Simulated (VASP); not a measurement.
# NaBeH3 (Pm-3m) in VASP: a series of runs

NaBeH3 is run at these levels: LDA; tasks: relaxation of cell and atoms, single point.

Program: VASP 6.6.1. These are calculated values, not measurements. Logs are shortened: lines on timing, memory, paths and dates and some standing lists are left out, and cuts for length are marked.

## (1) The cell of the first run

Symmetry: Pm-3m, No. 221, cubic system. Conventional cell: a = 3.343 Å, b = 3.343 Å, c = 3.343 Å, α = 90.00°, β = 90.00°, γ = 90.00°. Na (site symmetry m-3m) has 12 H at 2.36 Å and 8 Be at 2.90 Å within 3.1 Å. Within 2.2 Å of Be (site symmetry m-3m) lie 6 H at 1.67 Å. H (site symmetry 4/mmm) has 2 Be at 1.67 Å within 2.2 Å.

## (2) Relaxation of cell and atoms, LDA, target pressure 20 GPa, at which the enthalpy is minimised

The input, INCAR:

```
SYSTEM = NaBeH3
PREC     = Accurate       ! precision mode
ENCUT    = 600            ! plane-wave cutoff, eV
EDIFF    = 1E-7           ! SCF threshold, eV
ISMEAR   = 0              ! smearing method
SIGMA    = 0.01           ! smearing width, eV
LREAL    = .FALSE.        ! projectors in reciprocal space
LASPH    = .TRUE.         ! aspherical terms in the spheres
NELM     = 120            ! most SCF steps
ALGO     = Normal         ! electronic algorithm
ISIF     = 3              ! what is computed and relaxed
LWAVE    = .FALSE.        ! write WAVECAR
LCHARG   = .FALSE.        ! write CHGCAR
IBRION   = 2              ! ionic algorithm
NSW      = 50             ! ionic steps
EDIFFG   = -0.01          ! ionic threshold
PSTRESS  = 200.0        
GGA_COMPAT= .FALSE.      
NELMIN   = 4
```

The input, KPOINTS:

```
Automatic mesh
0
G
  6 6 6
  0 0 0
```

The input, POSCAR:

```
NaBeH3
1.0
    3.3428920000      0.0000000000      0.0000000000
    0.0000000000      3.3428920000      0.0000000000
    0.0000000000      0.0000000000      3.3428920000
Na Be H
1 1 3
Direct
    0.5000000000      0.5000000000      0.5000000000
    0.0000000000      0.0000000000      0.0000000000
    0.5000000000      0.0000000000      0.0000000000
    0.0000000000      0.5000000000      0.0000000000
    0.0000000000      0.0000000000      0.5000000000
```

Potentials or basis: VASP PAW LDA potentials, release 64 (Na_pv, Be, H).

Launch:

```
> cat potpaw_LDA.64/Na_pv/POTCAR potpaw_LDA.64/Be/POTCAR potpaw_LDA.64/H/POTCAR > POTCAR
> mpirun -np 1 vasp_std > vasp.out
```

OUTCAR:

```text
SYSTEM = NaBeH3
   PREC = Accurate
   ENCUT = 600
   EDIFF = 1E-7
   ISMEAR = 0
   LREAL = .FALSE.
   LASPH = .TRUE.
   NELM = 120
   ISIF = 3
   IBRION = 2
   NSW = 50
   EDIFFG = -0.01
   PSTRESS = 200.0
   NELMIN = 4

 ion  position               nearest neighbor table
   1  0.500  0.500  0.500-
   2  0.000  0.000  0.000-
   3  0.500  0.000  0.000-
   4  0.000  0.500  0.000-
   5  0.000  0.000  0.500-

  LATTYP: Found a simple cubic cell.
 ALAT       =     3.3428920000

  Lattice vectors:

 A1 = (   3.3428920000,   0.0000000000,   0.0000000000)
 A2 = (   0.0000000000,   3.3428920000,   0.0000000000)
 A3 = (   0.0000000000,   0.0000000000,   3.3428920000)

Analysis of symmetry for initial positions (statically):
=====================================================================
 Subroutine PRICEL returns:
 Original cell was already a primitive cell.

 Routine SETGRP: Setting up the symmetry group for a
 simple cubic supercell.

 Subroutine GETGRP returns: Found 48 space group operations
 (whereof 48 operations were pure point group operations)
 out of a pool of 48 trial point group operations.

The static configuration has the point symmetry O_h .

Analysis of symmetry for dynamics (positions and initial velocities):
=====================================================================
 Subroutine PRICEL returns:
 Original cell was already a primitive cell.

 Routine SETGRP: Setting up the symmetry group for a
 simple cubic supercell.

 Subroutine GETGRP returns: Found 48 space group operations
 (whereof 48 operations were pure point group operations)
 out of a pool of 48 trial point group operations.

The dynamic configuration has the point symmetry O_h .

 Subroutine INISYM returns: Found 48 space group operations
 (whereof 48 operations are pure point group operations),
 and found     1 'primitive' translations

----------------------------------------------------------------------------------------

                                     Primitive cell

  volume of cell :      37.3566

  direct lattice vectors                    reciprocal lattice vectors
     3.342892000  0.000000000  0.000000000     0.299142180  0.000000000  0.000000000
     0.000000000  3.342892000  0.000000000     0.000000000  0.299142180  0.000000000
     0.000000000  0.000000000  3.342892000     0.000000000  0.000000000  0.299142180

  length of vectors
     3.342892000  3.342892000  3.342892000     0.299142180  0.299142180  0.299142180

  position of ions in fractional coordinates (direct lattice)
     0.500000000  0.500000000  0.500000000
     0.000000000  0.000000000  0.000000000
     0.500000000  0.000000000  0.000000000
     0.000000000  0.500000000  0.000000000
     0.000000000  0.000000000  0.500000000

  ion indices of the primitive-cell ions
   primitive index   ion index
                 1           1
                 2           2
                 3           3
                 4           4
                 5           5

----------------------------------------------------------------------------------------

 KPOINTS: Automatic mesh

Automatic generation of k-mesh.
 Grid dimensions read from file:
 generate k-points for:    6    6    6

 Generating k-lattice:

  Cartesian coordinates                     Fractional coordinates (reciprocal lattice)
     0.049857030  0.000000000  0.000000000     0.166666667  0.000000000  0.000000000
     0.000000000  0.049857030  0.000000000     0.000000000  0.166666667  0.000000000
     0.000000000  0.000000000  0.049857030     0.000000000  0.000000000  0.166666667

  Length of vectors
     0.049857030  0.049857030  0.049857030

  Shift w.r.t. Gamma in fractional coordinates (k-lattice)
     0.000000000  0.000000000  0.000000000

 Subroutine IBZKPT returns following result:
 ===========================================

 Found     20 irreducible k-points:

 Following reciprocal coordinates:
            Coordinates               Weight
  0.000000  0.000000  0.000000      1.000000
  0.166667  0.000000  0.000000      6.000000
  0.333333  0.000000  0.000000      6.000000
  0.500000  0.000000  0.000000      3.000000
  0.166667  0.166667  0.000000     12.000000
  0.333333  0.166667  0.000000     24.000000
[... 12 lines left out ...]
  0.500000  0.500000  0.333333      6.000000
  0.500000  0.500000  0.500000      1.000000
   k-points           NKPTS =     20   k-points in BZ     NKDIM =     20   number of bands    NBANDS=     10
   number of dos      NEDOS =    301   number of ions     NIONS =      5
   total plane-waves  NPLWV =  21952
   dimension x,y,z NGX =    28 NGY =   28 NGZ =   28
   dimension x,y,z NGXF=    56 NGYF=   56 NGZF=   56
   ions per type =               1   1   3
   NGX,Y,Z   is equivalent  to a cutoff of  13.92, 13.92, 13.92 a.u.
   NGXF,Y,Z  is equivalent  to a cutoff of  27.85, 27.85, 27.85 a.u.
 SYSTEM =  NaBeH3
   PREC   = accura    normal or accurate (medium, high low for compatibility)
   ISTART =      0    job   : 0-new  1-cont  2-samecut
   ICHARG =      2    charge: 1-file 2-atom 10-const
   ISPIN  =      1    spin polarized calculation?
   LNONCOLLINEAR =      F non collinear calculations
   LSORBIT =      F    spin-orbit coupling
   LASPH  =      T    aspherical Exc in radial PAW
   ENCUT  =  600.0 eV  44.10 Ry    6.64 a.u.   6.68  6.68  6.68*2*pi/ulx,y,z
   NELM   =    120;   NELMIN=  4; NELMDL= -5     # of ELM steps
   EDIFF  = 0.1E-06   stopping-criterion for ELM
   LREAL  =      F    real-space projection
   EDIFFG = -.1E-01   stopping-criterion for IOM
   NSW    =     50    number of steps for IOM
   IBRION =      2    ionic relax: 0-MD 1-quasi-New 2-CG
   NFREE  =      1    steps in history (QN), initial steepest desc. (CG)
   ISIF   =      3    stress and relaxation
   ISYM   =      2    0-nonsym 1-usesym 2-fastsym
   POTIM  = 0.5000    time-step for ionic-motion
   TEBEG  =    0.0;   TEEND  =   0.0 temperature during run
   PSTRESS=  200.0 pullay stress
   NELECT =      12.0000    total number of electrons
   NUPDOWN=      -1.0000    fix difference up-down
   EMIN   =  10.00;   EMAX   =-10.00  energy-range for DOS
   EFERMI =   0.00;   METHOD = LEGACY
   ISMEAR =     0;   SIGMA  =   0.01  broadening in eV -4-tet -1-fermi 0-gaus
   EFERMI_NEDOS =   21; number of points for ismear=-14 and -15
   IALGO  =     38    algorithm
   IMIX   =      4    mixing-type and parameters
     AMIX     =   0.40;   BMIX     =  1.00
     AMIX_MAG =   1.60;   BMIX_MAG =  1.00
  volume/ion in A,a.u.               =       7.47        50.42
  Fermi-wavevector in a.u.,A,eV,Ry     =   1.121191  2.118744 17.103463  1.257069
  Thomas-Fermi vector in A             =   2.257843
   LORBIT       =      0    0 simple, 1 ext, 2 COOP (PROOUT), +10 PAW based schemes
   GGA     = CA    functional components
   LHFCALC =     F    Hartree Fock is set to
   AEXX    =    0.0000 exact exchange contribution
   IVDW    =     0    specifies the selected vdW correction
   LEPSILON=     F    determine dielectric tensor
   LRPA    =     F    only Hartree local field effects (RPA)
 conjugate gradient relaxation of ions
 non-spin polarized calculation
 Gauss-broadening in eV      SIGMA  =   0.01
  energy-cutoff  :      600.00
  volume of cell :       37.36
 maximum number of plane-waves:      1262
 NGX is ok and might be reduce to    28

--------------------------------------- Ionic step        1  -------------------------------------------

 number of electron      11.9999999 magnetization

 Free energy of the ion-electron system (eV)
  ---------------------------------------------------
  ext. energy  EPLUGINS =         0.00000000
  ---------------------------------------------------
  free energy    TOTEN  =       -16.67229706 eV

  energy without entropy =      -16.67229706  energy(sigma->0) =      -16.67229706

 E-fermi :   2.6992     XC(G=0):  -9.7168

 val. band max:        2.6566655933   @ k =   0.5000   0.0000   0.0000
 cond. band min:       3.3380222074   @ k =   0.5000   0.5000   0.5000
 fundamental gap:      0.6813566141
 Fermi energy:         2.6992062269

 k-point     1 :       0.0000    0.0000    0.0000
  band No.  band energies     occupation
      1     -21.3576      2.00000
      2     -21.3576      2.00000
      3     -21.3576      2.00000
      4      -7.2010      2.00000
      5       1.9323      2.00000
      6       1.9323      2.00000
      7       5.5248      0.00000
      8       5.5248      0.00000
      9       5.5248      0.00000
     10      11.9912      0.00000

 k-point     2 :       0.1667    0.0000    0.0000
  band No.  band energies     occupation
      1     -21.3780      2.00000
      2     -21.3558      2.00000
      3     -21.3558      2.00000
      4      -6.8837      2.00000
      5       0.2215      2.00000
      6       2.0926      2.00000
      7       5.7248      0.00000
      8       5.7248      0.00000
      9       7.3458      0.00000
     10      12.4240      0.00000
[... 346 lines left out ...]
  FREE ENERGIE OF THE ION-ELECTRON SYSTEM (eV)
  ---------------------------------------------------
  free  energy   TOTEN  =       -16.3929162072 eV

  energy  without entropy=      -16.3929162072  energy(sigma->0) =      -16.39291621

  enthalpy is  TOTEN    =       -12.7491086687 eV   P V=        3.6438075386

--------------------------------------- Ionic step        4  -------------------------------------------

 number of electron      12.0000003 magnetization

 Free energy of the ion-electron system (eV)
  ---------------------------------------------------
  ext. energy  EPLUGINS =         0.00000000
  ---------------------------------------------------
  free energy    TOTEN  =       -16.33064902 eV

  energy without entropy =      -16.33064902  energy(sigma->0) =      -16.33064902

 E-fermi :   4.8160     XC(G=0): -10.7575

 val. band max:        4.7345944866   @ k =   0.5000   0.0000   0.0000
 cond. band min:       6.1145579208   @ k =   0.5000   0.5000   0.5000
 fundamental gap:      1.3799634342
 Fermi energy:         4.8159953523

 k-point     1 :       0.0000    0.0000    0.0000
  band No.  band energies     occupation
      1     -19.6725      2.00000
      2     -19.6725      2.00000
      3     -19.6725      2.00000
      4      -7.0922      2.00000
      5       3.7012      2.00000
      6       3.7012      2.00000
      7       7.7142      0.00000
      8       7.7142      0.00000
      9       7.7142      0.00000
     10      16.7738      0.00000

 k-point     2 :       0.1667    0.0000    0.0000
  band No.  band energies     occupation
      1     -19.7248      2.00000
      2     -19.6679      2.00000
      3     -19.6679      2.00000
      4      -6.6995      2.00000
      5       1.6068      2.00000
      6       3.9234      2.00000
      7       7.9377      0.00000
      8       7.9377      0.00000
      9      10.1133      0.00000
     10      17.0014      0.00000
[... 254 lines left out ...]
 POSITION                                       TOTAL-FORCE (eV/Angst)
 -----------------------------------------------------------------------------------
      1.53023      1.53023      1.53023         0.000000     -0.000000      0.000000
      0.00000      0.00000      0.00000        -0.000000      0.000000      0.000000
      1.53023      0.00000      0.00000        -0.000000      0.000000      0.000000
      0.00000      1.53023     -0.00000        -0.000000      0.000000      0.000000
      0.00000     -0.00000      1.53023        -0.000000      0.000000      0.000000
 -----------------------------------------------------------------------------------
    total drift:                                0.000000      0.000000      0.000000

  FREE ENERGIE OF THE ION-ELECTRON SYSTEM (eV)
  ---------------------------------------------------
  free  energy   TOTEN  =       -16.3306490166 eV

  energy  without entropy=      -16.3306490166  energy(sigma->0) =      -16.33064902

  enthalpy is  TOTEN    =       -12.7523168911 eV   P V=        3.5783321255

 reached required accuracy - stopping structural energy minimisation
```

It took 21 s on 1 thread of Intel Xeon 8481C, shared host; peak memory 0.14 GiB.

Results:

```yaml
Free_energy: -16.3306 eV
Relaxed_volume: 5.73 Å³/atom
Relaxed_cell: a = 3.060 Å, b = 3.060 Å, c = 3.060 Å, α = 90.00°, β = 90.00°, γ = 90.00°
Space_group_after_relaxing_to_0.1_Å: Pm-3m (No. 221)
Energy_change_on_relaxing_the_run_minimises_the_enthalpy: +68.3 meV/atom
Ionic_steps: 4
Pressure_after_relaxing: 20.2 GPa
Band_gap_on_the_k_mesh: 1.38 eV (least direct gap 4.01 eV)
```

The path:
```csv
step,energy change (eV),largest force (eV/Å),pressure (GPa),volume (Å³)
1,0.0000,0.0000,-3.23,37.36
2,0.0685,0.0000,8.57,31.80
3,0.2794,0.0000,17.85,29.19
4,0.3416,0.0000,20.18,28.67
```

Final structure:
```cif
data_structure
_symmetry_space_group_name_H-M 'P 1'
_symmetry_Int_Tables_number 1
_cell_length_a 3.0605
_cell_length_b 3.0605
_cell_length_c 3.0605
_cell_angle_alpha 90.000
_cell_angle_beta 90.000
_cell_angle_gamma 90.000
_cell_volume 28.67
loop_
_atom_site_label
_atom_site_type_symbol
_atom_site_fract_x
_atom_site_fract_y
_atom_site_fract_z
_atom_site_occupancy
Na1 Na 0.50000 0.50000 0.50000 1
Be1 Be 0.00000 0.00000 0.00000 1
H1 H 0.50000 0.00000 0.00000 1
H2 H 0.00000 0.50000 0.00000 1
H3 H 0.00000 0.00000 0.50000 1
```

Caveat: the cell is relaxed towards a set pressure, so the run minimises the enthalpy, not the energy; the volume moved by over 15 % at a fixed basis, so the end points are rough. A k mesh can miss the band edges.

[end of part 1 of 2]
